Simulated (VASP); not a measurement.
# Al2O3 in VASP: single point with PBE

Aim: the single point of Al2O3 with PBE.

All numbers are computed with VASP 6.6.1; they aren't measurements. Logs are shortened: lines on timing, memory, paths and dates and some standing lists are left out, and cuts for length are marked.

## 1. The cell of the first run

The typed cell holds 10 atoms: a = 3.056 Å, b = 3.540 Å, c = 9.074 Å, α = 90.00°, β = 90.00°, γ = 90.00°.

## 2. Single point, PBE

INCAR reads:

```
SYSTEM = Al2O3
  PREC = Accurate
  ENCUT = 520
  EDIFF = 1E-6
  ISMEAR = 0
  SIGMA = 0.1
  LREAL = .False.
  LASPH = .True.
  NELM = 100
  ALGO = Normal
  ISIF = 2
  LWAVE = .False.
  LCHARG = .False.
  GGA = PE
  NBANDS = 35
```

KPOINTS reads:

```
regular mesh
0
Gamma
  6 6 4
  0 0 0
```

POSCAR reads:

```
Al2O3
1.0
    3.0555526554     -0.0000024387      0.0000247245
   -0.0000029732      3.5404818185     -0.0000856097
    0.0000627194     -0.0001781268      9.0742242559
Al O
4 6
Direct
    0.2431221781      0.7621939027      0.8716222851
    1.2431476039      0.7622156579      0.3060125084
   -0.2568646399      0.5109064086      0.5888123481
    0.7431556698      0.2593974877      0.0888438213
    0.7431432672      0.7500918299      0.4082328475
    0.7431509110      0.7592264097      0.0888812225
    0.2431344870      0.2856684310      0.5888270675
   -0.2568718891      0.7500763418      0.7694091576
    0.2431306284      0.2584588049      0.9468847269
    0.2431517836      0.2584647259      0.2307740151
```

Potentials or basis: VASP PAW PBE potentials, release 64 (Al, O).

Run with:

```bash
$ cat potpaw_PBE.64/Al/POTCAR potpaw_PBE.64/O/POTCAR > POTCAR
$ mpirun -np 1 vasp_std > vasp.out
```

OUTCAR:

```text
SYSTEM = Al2O3
   PREC = Accurate
   ENCUT = 520
   EDIFF = 1E-6
   ISMEAR = 0
   LREAL = .False.
   LASPH = .True.
   NELM = 100
   ISIF = 2
   GGA = PE

 ion  position               nearest neighbor table
   1  0.243  0.762  0.872-   8 1.79   8 1.79   9 1.89   9 1.91   6 2.49   6 2.49   4 3.05   4 3.05
                             4 3.06   4 3.06   3 3.12   3 3.12
   2  0.243  0.762  0.306-   5 1.79   5 1.79  10 1.88  10 1.91   6 2.49   6 2.49   4 3.05   4 3.05
                             4 3.06   4 3.06   3 3.12   3 3.12
   3  0.743  0.511  0.589-   7 1.72   7 1.72   5 1.84   8 1.84   1 3.12   1 3.12   2 3.12   2 3.12

   4  0.743  0.259  0.089-   6 1.77   6 1.77  10 2.00  10 2.00   9 2.00   9 2.00   2 3.05   2 3.05
                             1 3.05   1 3.05   2 3.06   2 3.06   1 3.06   1 3.06
   5  0.743  0.750  0.408-   2 1.79   2 1.79   3 1.84
   6  0.743  0.759  0.089-   4 1.77   4 1.77   2 2.49   2 2.49   1 2.49   1 2.49
   7  0.243  0.286  0.589-   3 1.72   3 1.72
   8  0.743  0.750  0.769-   1 1.79   1 1.79   3 1.84
   9  0.243  0.258  0.947-   1 1.89   1 1.91   4 2.00   4 2.00
  10  0.243  0.258  0.231-   2 1.88   2 1.91   4 2.00   4 2.00

  LATTYP: Found a simple monoclinic cell.
 ALAT       =     3.0555526555
 B/A-ratio  =     2.9697489394
 C/A-ratio  =     2.3114038862
 COS(beta)  =    -0.8652741799

  Lattice vectors:

 A1 = (   3.0555526554,  -0.0000024387,   0.0000247245)
 A2 = (   0.0000627194,  -0.0001781268,   9.0742242559)
 A3 = (  -6.1111023376,  -3.5404769411,   0.0000361607)

Analysis of symmetry for initial positions (statically):
=====================================================================
 Subroutine PRICEL returns:
 Original cell was already a primitive cell.

 Routine SETGRP: Setting up the symmetry group for a
 simple monoclinic supercell.

 Subroutine GETGRP returns: Found  1 space group operations
 (whereof  1 operations were pure point group operations)
 out of a pool of  4 trial point group operations.

The static configuration has the point symmetry C_1 .

Analysis of symmetry for dynamics (positions and initial velocities):
=====================================================================
 Subroutine PRICEL returns:
 Original cell was already a primitive cell.

 Routine SETGRP: Setting up the symmetry group for a
 simple monoclinic supercell.

 Subroutine GETGRP returns: Found  1 space group operations
 (whereof  1 operations were pure point group operations)
 out of a pool of  4 trial point group operations.

The dynamic configuration has the point symmetry C_1 .

 Subroutine INISYM returns: Found  1 space group operations
 (whereof  1 operations are pure point group operations),
 and found     1 'primitive' translations

----------------------------------------------------------------------------------------

                                     Primitive cell

  volume of cell :      98.1661

  direct lattice vectors                    reciprocal lattice vectors
     3.055552655 -0.000002439  0.000024725     0.327273038  0.000000275 -0.000002262
    -0.000002973  3.540481818 -0.000085610     0.000000225  0.282447433  0.000005544
     0.000062719 -0.000178127  9.074224256    -0.000000892  0.000002665  0.110202258

  length of vectors
     3.055552656  3.540481820  9.074224258     0.327273038  0.282447433  0.110202258

  position of ions in fractional coordinates (direct lattice)
     0.243122178  0.762193903  0.871622285
     0.243147604  0.762215658  0.306012508
     0.743135360  0.510906409  0.588812348
     0.743155670  0.259397488  0.088843821
     0.743143267  0.750091830  0.408232848
     0.743150911  0.759226410  0.088881222
     0.243134487  0.285668431  0.588827067
     0.743128111  0.750076342  0.769409158
     0.243130628  0.258458805  0.946884727
     0.243151784  0.258464726  0.230774015

  ion indices of the primitive-cell ions
   primitive index   ion index
                 1           1
                 2           2
                 3           3
                 4           4
                 5           5
                 6           6
                 7           7
                 8           8
                 9           9
                10          10

----------------------------------------------------------------------------------------

 KPOINTS: regular mesh

Automatic generation of k-mesh.
 Grid dimensions read from file:
 generate k-points for:    6    6    4

 Generating k-lattice:

  Cartesian coordinates                     Fractional coordinates (reciprocal lattice)
     0.054545506  0.000000046 -0.000000377     0.166666667  0.000000000 -0.000000000
     0.000000038  0.047074572  0.000000924    -0.000000000  0.166666667  0.000000000
    -0.000000223  0.000000666  0.027550564     0.000000000  0.000000000  0.250000000

  Length of vectors
     0.054545506  0.047074572  0.027550564

  Shift w.r.t. Gamma in fractional coordinates (k-lattice)
     0.000000000  0.000000000  0.000000000

 Subroutine IBZKPT returns following result:
 ===========================================

 Found     76 irreducible k-points:

 Following reciprocal coordinates:
            Coordinates               Weight
  0.000000  0.000000  0.000000      1.000000
  0.166667 -0.000000  0.000000      2.000000
  0.333333  0.000000  0.000000      2.000000
  0.500000 -0.000000  0.000000      1.000000
  0.000000  0.166667 -0.000000      2.000000
  0.166667  0.166667 -0.000000      2.000000
[... 16 lines left out ...]
  0.166667 -0.000000 -0.250000      2.000000
  0.333333  0.000000  0.250000      2.000000
 [... further k-points ...]
   k-points           NKPTS =     76   k-points in BZ     NKDIM =     76   number of bands    NBANDS=     35
   number of dos      NEDOS =    301   number of ions     NIONS =     10
   total plane-waves  NPLWV =  47040
   dimension x,y,z NGX =    24 NGY =   28 NGZ =   70
   dimension x,y,z NGXF=    48 NGYF=   56 NGZF=  140
   ions per type =               4   6
   NGX,Y,Z   is equivalent  to a cutoff of  13.06, 13.15, 12.82 a.u.
   NGXF,Y,Z  is equivalent  to a cutoff of  26.12, 26.30, 25.65 a.u.
 SYSTEM =  Al2O3
   PREC   = accura    normal or accurate (medium, high low for compatibility)
   ISTART =      0    job   : 0-new  1-cont  2-samecut
   ICHARG =      2    charge: 1-file 2-atom 10-const
   ISPIN  =      1    spin polarized calculation?
   LNONCOLLINEAR =      F non collinear calculations
   LSORBIT =      F    spin-orbit coupling
   LASPH  =      T    aspherical Exc in radial PAW
   ENCUT  =  520.0 eV  38.22 Ry    6.18 a.u.   5.68  6.58 16.87*2*pi/ulx,y,z
   NELM   =    100;   NELMIN=  2; NELMDL= -5     # of ELM steps
   EDIFF  = 0.1E-05   stopping-criterion for ELM
   LREAL  =      F    real-space projection
   EDIFFG = 0.1E-04   stopping-criterion for IOM
   NSW    =      0    number of steps for IOM
   IBRION =     -1    ionic relax: 0-MD 1-quasi-New 2-CG
   NFREE  =      0    steps in history (QN), initial steepest desc. (CG)
   ISIF   =      2    stress and relaxation
   ISYM   =      2    0-nonsym 1-usesym 2-fastsym
   POTIM  = 0.5000    time-step for ionic-motion
   TEBEG  =    0.0;   TEEND  =   0.0 temperature during run
   PSTRESS=    0.0 pullay stress
   NELECT =      48.0000    total number of electrons
   NUPDOWN=      -1.0000    fix difference up-down
   EMIN   =  10.00;   EMAX   =-10.00  energy-range for DOS
   EFERMI =   0.00;   METHOD = LEGACY
   ISMEAR =     0;   SIGMA  =   0.10  broadening in eV -4-tet -1-fermi 0-gaus
   EFERMI_NEDOS =   21; number of points for ismear=-14 and -15
   IALGO  =     38    algorithm
   IMIX   =      4    mixing-type and parameters
     AMIX     =   0.40;   BMIX     =  1.00
     AMIX_MAG =   1.60;   BMIX_MAG =  1.00
  volume/ion in A,a.u.               =       9.82        66.25
  Fermi-wavevector in a.u.,A,eV,Ry     =   1.289738  2.437251 22.632245  1.663423
  Thomas-Fermi vector in A             =   2.421612
   LORBIT       =      0    0 simple, 1 ext, 2 COOP (PROOUT), +10 PAW based schemes
   GGA     = PE    functional components
   LHFCALC =     F    Hartree Fock is set to
   AEXX    =    0.0000 exact exchange contribution
   IVDW    =     0    specifies the selected vdW correction
   LEPSILON=     F    determine dielectric tensor
   LRPA    =     F    only Hartree local field effects (RPA)
 non-spin polarized calculation
 Gauss-broadening in eV      SIGMA  =   0.10
  energy-cutoff  :      520.00
  volume of cell :       98.17
 maximum number of plane-waves:      2679
 NGX is ok and might be reduce to    24
   NGX = 11   NGY = 13   NGZ = 33

 number of electron      47.9999986 magnetization

 Free energy of the ion-electron system (eV)
  ---------------------------------------------------
  ext. energy  EPLUGINS =         0.00000000
  ---------------------------------------------------
  free energy    TOTEN  =       -73.64094187 eV

  energy without entropy =      -73.64094187  energy(sigma->0) =      -73.64094187

 E-fermi :   5.8490     XC(G=0): -10.8737

 val. band max:        5.3640869146   @ k =   0.0000   0.5000   0.5000
 cond. band min:       9.0285396736   @ k =   0.0000   0.0000   0.0000
 fundamental gap:      3.6644527591
 Fermi energy:         5.8490070530

 k-point     1 :       0.0000    0.0000    0.0000
  band No.  band energies     occupation
      1     -14.4158      2.00000
      2     -13.2902      2.00000
      3     -12.8931      2.00000
      4     -12.1228      2.00000
      5     -11.7228      2.00000
      6     -10.8716      2.00000
[... 27 lines left out ...]
     34      18.0889      0.00000
     35      18.5763      0.00000

 k-point     2 :       0.1667   -0.0000    0.0000
  band No.  band energies     occupation
      1     -14.2029      2.00000
      2     -13.1419      2.00000
      3     -12.7639      2.00000
      4     -12.1101      2.00000
      5     -11.8230      2.00000
      6     -10.8353      2.00000
[... 828 lines left out ...]
 k-point    24 :       0.3333    0.0000    0.2500
  band No.  band energies     occupation
      1     -13.6235      2.00000
      2     -12.8221      2.00000
      3     -12.4082      2.00000
      4     -12.1780      2.00000
      5     -12.1748      2.00000
      6     -10.7748      2.00000
[... 27 lines left out ...]
     34      16.6207      0.00000
     35      17.0405      0.00000

 [... further k-points ...]

------------------------ aborting loop because EDIFF is reached ----------------------------------------

  FORCE on cell =-STRESS in cart. coord.  units (eV):
  Direction    XX          YY          ZZ          XY          YZ          ZX
  --------------------------------------------------------------------------------------
  -------------------------------------------------------------------------------------
  Total        0.0384825     -0.0809841      0.1170487      0.0000652      0.0026913     -0.0005136
  in kB        0.6280766     -1.3217482      1.9103617      0.0010649      0.0439253     -0.0083831
  external PRESSURE =       0.4055634 kB  Pullay stress =       0.0000000 kB

 VOLUME and BASIS-vectors are now :
 -----------------------------------------------------------------------------
  energy-cutoff  :      520.00
  volume of cell :       98.17
      direct lattice vectors                 reciprocal lattice vectors
     3.055552655 -0.000002439  0.000024725     0.327273038  0.000000275 -0.000002262
    -0.000002973  3.540481818 -0.000085610     0.000000225  0.282447433  0.000005544
     0.000062719 -0.000178127  9.074224256    -0.000000892  0.000002665  0.110202258

 POSITION                                       TOTAL-FORCE (eV/Angst)
 -----------------------------------------------------------------------------------
      0.74293      2.69838      7.90924        -0.000111      0.006011     -0.009282
      0.74297      2.69856      2.77677        -0.000174      0.006104      0.007644
      2.27072      1.80875      5.34299        -0.000239      0.024372     -0.000360
      2.27076      0.91837      0.80618        -0.000468     -0.000989      0.000343
      2.27074      2.65561      3.70435         0.000027     -0.010989      0.003403
      2.27074      2.68801      0.80648         0.000117     -0.002300     -0.001830
      0.74295      1.01130      5.34313         0.000287     -0.014995      0.000017
      2.27071      2.65549      6.98175         0.000093     -0.010572     -0.000721
      0.74296      0.91490      8.59223         0.000408      0.001391     -0.007349
      0.74298      0.91505      2.09408         0.000060      0.001966      0.008136
 -----------------------------------------------------------------------------------
    total drift:                                0.002031     -0.001110     -0.000304

  FREE ENERGIE OF THE ION-ELECTRON SYSTEM (eV)
  ---------------------------------------------------
  free  energy   TOTEN  =       -73.6409418663 eV

  energy  without entropy=      -73.6409418663  energy(sigma->0) =      -73.64094187
```

Wall time 4 min (1 thread of Intel Xeon Platinum 8259CL at 2.50GHz (Skylake/Cascade Lake), shared host); peak memory 0.31 GiB.

Results:

* Free energy: -73.6409 eV
* Pressure: 0.0 GPa
* Largest force: 0.024 eV/Å
* Band gap on the k mesh: 3.66 eV, indirect (least direct gap 4.18 eV)

Forces in eV/Å, atoms in the order of the input:
```
Al   0.000  0.006 -0.009
Al   0.000  0.006  0.008
Al   0.000  0.024  0.000
Al   0.000 -0.001  0.000
O    0.000 -0.011  0.003
O    0.000 -0.002 -0.002
O    0.000 -0.015  0.000
O    0.000 -0.011 -0.001
O    0.000  0.001 -0.007
O    0.000  0.002  0.008
```

Stress tensor (GPa, compression positive):
```
 0.06  0.00  0.00
 0.00 -0.13  0.00
 0.00  0.00  0.19
```

Levels at points of the mesh, in eV from the valence-band top:
```csv
k point,band 21,band 22,band 23,band 24,band 25,band 26,band 27,band 28
"(0.00, 0.00, 0.00)",-1.58,-0.91,-0.58,-0.52,3.66,6.36,6.81,7.08
"(0.50, 0.00, 0.00)",-1.70,-1.56,-0.83,-0.40,5.89,7.20,8.14,8.38
"(0.00, 0.50, 0.00)",-1.75,-1.58,-1.12,-0.01,7.17,7.45,7.60,7.77
"(0.50, 0.50, 0.00)",-1.83,-1.32,-1.18,-0.61,6.70,8.27,9.22,9.88
"(0.00, 0.00, 0.50)",-1.65,-0.93,-0.91,-0.58,4.42,5.12,7.03,8.14
"(0.50, 0.00, 0.50)",-1.68,-1.59,-0.82,-0.40,5.72,7.70,8.10,8.26
"(0.00, 0.50, 0.50)",-1.76,-1.58,-1.01,0.00,7.37,7.40,7.60,7.62
"(0.50, 0.50, 0.50)",-1.71,-1.42,-1.26,-0.75,7.52,8.11,9.01,9.14
```

A k mesh can miss the band edges. PBE gaps usually lie below the measured ones, often by a third to a half.
